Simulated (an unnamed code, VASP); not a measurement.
**Two plane-wave programs on C**

```
C
1.0
     0.00000    1.76518    1.68204
     1.76518    0.00000    1.68204
     1.76518    1.76518    0.00000
C
2
Direct
  0.50000 0.50000 0.50000
  0.75000 0.75000 0.75000
```

Alike in both runs: task single point; functional LDA; k mesh 12 × 12 × 12; occupations gaussian, width 0.05 eV; no spin polarisation.

|  | VASP | unnamed code |
| --- | --- | --- |
| version | VASP 6.6.1 | unnamed code |
| potentials or method | VASP PAW LDA potentials, release 64 (C_h), cutoff 910 eV | scalar-relativistic, plane waves, PAW |
| valence electrons in the cell | 8 | 8 |

```tsv
	VASP	unnamed code	unnamed code less VASP
gap on the k mesh at the Fermi level (eV)	3.07	3.08	+0.007
least direct gap on the mesh (eV)	4.90	4.90	-0.004
```

LDA's correlation is that of Perdew and Zunger in VASP and of Perdew and Wang (1992) in the unnamed code.

Noted on VASP's run: the cutoff is short for stress, so the pressure is rough.

Run times:

- unnamed code: 1.2 s of wall time on 1 thread of an Arm Neoverse V2, started by `dft run input.yaml --threads 1 --pin off --max-ram 2048MiB --backend cpu --events-out ev --progress --plain --runs-dir out`.

Each time is that of a single run on a host shared with other jobs, which can slow it. A run may also have computed things that aren't shown. The unnamed code was a development build.
